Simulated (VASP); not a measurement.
Crystal: KBr.

```
CELL_PARAMETERS angstrom
0.00000 3.68830 3.68830
3.68830 0.00000 3.68830
3.68830 3.68830 0.00000
ATOMIC_POSITIONS crystal
K 0.00000 0.00000 0.00000
Br 0.25000 0.25000 0.25000
```

Base run:

```yaml
Program: VASP 6.6.1
Functional: r2SCAN
Potentials_or_basis: VASP PAW PBE potentials, release 64 (K_sv, Br)
Cutoff: 550 eV
k_mesh: 4 × 4 × 4
Occupations: gaussian, width 0.01 eV
Spin: no spin polarisation
```

Its results: band gap on the k mesh 4.84 eV (least direct gap 4.86 eV); pressure 0.0 GPa.

Task: The run is repeated on the same cell with these changes: functional from r2SCAN to HSE06; cutoff from 550 eV to 400 eV. What comes out?

Result: Band gap on the k mesh 5.39 eV (least direct gap 5.40 eV); pressure 0.2 GPa.

Caveats: the structure was generated, so it needn't be the stable form of KBr; the PAW data sets were made with another functional, which shifts forces and pressure a little.

A k mesh can miss the band edges.

Wall times with 2 atoms in the input: r2SCAN single point, 53 s; HSE06 single point, 6.3 min. They ran on one MPI rank of Intel Xeon Platinum 8375C (Ice Lake). Launch command: `mpirun -np 1 vasp_std > vasp.out`. Each time covers all that its run computed. The hosts were shared with other jobs.
